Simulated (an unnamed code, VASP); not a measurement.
One calculation of WC, two programs

```
CELL_PARAMETERS angstrom
2.89879 0.00000 0.00000
-1.44939 2.51042 0.00000
0.00000 0.00000 2.82742
ATOMIC_POSITIONS crystal
W 0.00000 0.00000 0.00000
C 0.66667 0.33333 0.50000
```

Alike in both runs: functional PBEsol; k mesh 14 × 14 × 12; occupations fermi-dirac, width 0.08 eV; no spin polarisation.

The unnamed code relaxed the structure, and its values are those at the end. VASP's run is a single point on that final structure, the one shown.

|  | VASP | unnamed code |
| --- | --- | --- |
| version | VASP 6.6.1 | unnamed code |
| potentials or method | VASP PAW PBE potentials, release 64 (W_sv, C_h) | PAW with the unnamed code's default frozen-core files, scalar-relativistic |
| plane-wave cutoff (eV) | 1300 | 420 |
| valence electrons in the cell | 18 | 18 |

The unnamed code gave:

| Quantity | Value |
| --- | --- |
| pressure (GPa) | 0.0 |

Question: Estimate VASP's values.

Answer: Pressure (GPa): 1.2.

VASP's potentials were made for PBE, not for PBEsol. The unnamed code's warnings: end state compared.

Neither program's run includes spin-orbit coupling.

Cost of the runs:

|  | unnamed code | VASP |
| --- | --- | --- |
| wall time | 33 s | not given |
| run on | 1 thread | 1 core |
| processor | Arm Neoverse V1 | AMD EPYC 7R13 (Zen 3) |
| launch command | `dft run input.yaml --threads 1 --pin off --max-ram 3072MiB --backend cpu --events-out ev --progress --plain --runs-dir out` | `mpirun -np 1 vasp_std > vasp.out` |

Each time is that of a single run on a host shared with other jobs, which can slow it. The unnamed code's time covers its whole relaxation, of 7 steps. The unnamed code was a development build. These times show the scale of the cost.
